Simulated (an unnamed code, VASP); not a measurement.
# Sr in VASP and in the unnamed code

```
Sr
1.0
    -2.42500    2.42500    2.42500
     2.42500   -2.42500    2.42500
     2.42500    2.42500   -2.42500
Sr
1
Direct
  0.00000 0.00000 0.00000
```

Alike in both runs: task electric field gradients; functional PBE; k mesh 8 × 8 × 8; occupations fermi-dirac, width 0.05 eV; no spin polarisation.

```csv
,VASP,unnamed code
version,VASP 6.6.1,unnamed code
potentials or method,"VASP PAW PBE potentials, release 64 (Sr_sv)","PAW with the unnamed code's default frozen-core files, scalar-relativistic"
plane-wave cutoff (eV),520,420
valence electrons in the cell,10,10
```

|  | VASP | unnamed code | unnamed code less VASP |
| --- | --- | --- | --- |
| pressure (GPa) | -0.6 | -0.6 | 0.00 |

The functional is the same, so the differences come from potentials, cutoffs and numerics.
